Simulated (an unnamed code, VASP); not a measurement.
## K: VASP beside the unnamed code

```
K
1.0
     4.61460    0.00000    0.00000
    -2.30730    3.99636    0.00000
     0.00000    0.00000   15.16230
K
4
Cartesian
  0.0000 0.0000 0.0000
  0.0000 2.6642 11.3717
  0.0000 0.0000 7.5811
  2.3073 1.3321 3.7906
```

Change from the starting cell: strain along c alone, the other axes held, atoms relaxed: +1.0 %.

Alike in both runs: task single point; functional PBE; dispersion D3(BJ); k mesh 12 × 12 × 4; occupations gaussian, width 0.1 eV; no spin polarisation.

|  | VASP | unnamed code |
| --- | --- | --- |
| version | VASP 6.6.1 | unnamed code |
| potentials or method | VASP PAW PBE potentials, release 64 (K_sv) | scalar-relativistic, plane waves, PAW |
| plane-wave cutoff (eV) | 520 | 420 |
| valence electrons in the cell | 36 | 36 |

```csv
,VASP,unnamed code,unnamed code less VASP
gap on the k mesh at the Fermi level (eV),none,none,-
pressure (GPa),-0.1,0.0,+0.01
"traceless stress, the component that is largest in VASP (GPa)",-0.05,-0.05,0.000
```

A gap of «none» marks a metal or a gap that the smearing closes.

Time and hardware:

- unnamed code: 13 s of wall time on 1 thread of an AMD EPYC 7R43 (Zen 3), started by `dft run input.yaml --threads 1 --pin off --max-ram 2560MiB --backend cpu --events-out ev --progress --plain --runs-dir out`.

Each run was timed once on a host shared with other jobs, which can slow it. A time includes anything else that the run computed. The unnamed code was a development build.
